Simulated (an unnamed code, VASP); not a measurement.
# Two plane-wave programs on ZrS

```
Zr S
1.0
     0.00231    2.59023    2.57848
     2.57127    0.00471    2.57608
     2.60343    2.61999   -0.02745
Zr S
1 1
Direct
  0.96531 0.01044 0.99769
  0.52237 0.46937 0.48833
```

Change from the starting cell: kmesh displaced: [2, 2, 2] Gamma-centred.

Alike in both runs: task single point; functional PBEsol; k mesh 2 × 2 × 2; occupations gaussian, width 0.1 eV; no spin polarisation.

```csv
,VASP,unnamed code
version,VASP 6.6.1,unnamed code
potentials or method,"VASP PAW PBE potentials, release 64 (Zr_sv, S), cutoff 520 eV","scalar-relativistic, plane waves, PAW"
valence electrons in the cell,18,18
```

|  | VASP | unnamed code | unnamed code less VASP |
| --- | --- | --- | --- |
| gap on the k mesh at the Fermi level (eV) | none | none | - |
| pressure (GPa) | 1.3 | 1.1 | -0.20 |
| traceless stress, the component that is largest in VASP (GPa) | 1.60 | 1.60 | -0.003 |
| rms of the force components (eV/Å) | 2.489 | 2.480 | -0.0089 |

VASP's potentials were made for PBE, not for PBEsol. Atom by atom the forces differ by 0.009 eV/Å (rms over components). A gap of «none» marks a metal or a gap that the smearing closes. With one functional, cell and mesh, what is left measures potentials, basis and numerics.

The k mesh is coarse, so the values compare programs but aren't converged.

Cost of the runs:

|  | VASP | unnamed code |
| --- | --- | --- |
| wall time | not given | 0.98 s |
| run on | 1 core | 1 thread |
| processor | Intel Xeon 6975P-C | Arm Neoverse V1 |
| launch command | `mpirun -np 1 vasp_std > vasp.out` | `dft run input.yaml --threads 1 --pin off --max-ram 2560MiB --backend cpu --events-out ev --progress --plain --runs-dir out` |

Each time is that of a single run on a shared host, so it is rough. A time includes anything else that the run computed. The unnamed code was a development build. These times show the scale of the cost.
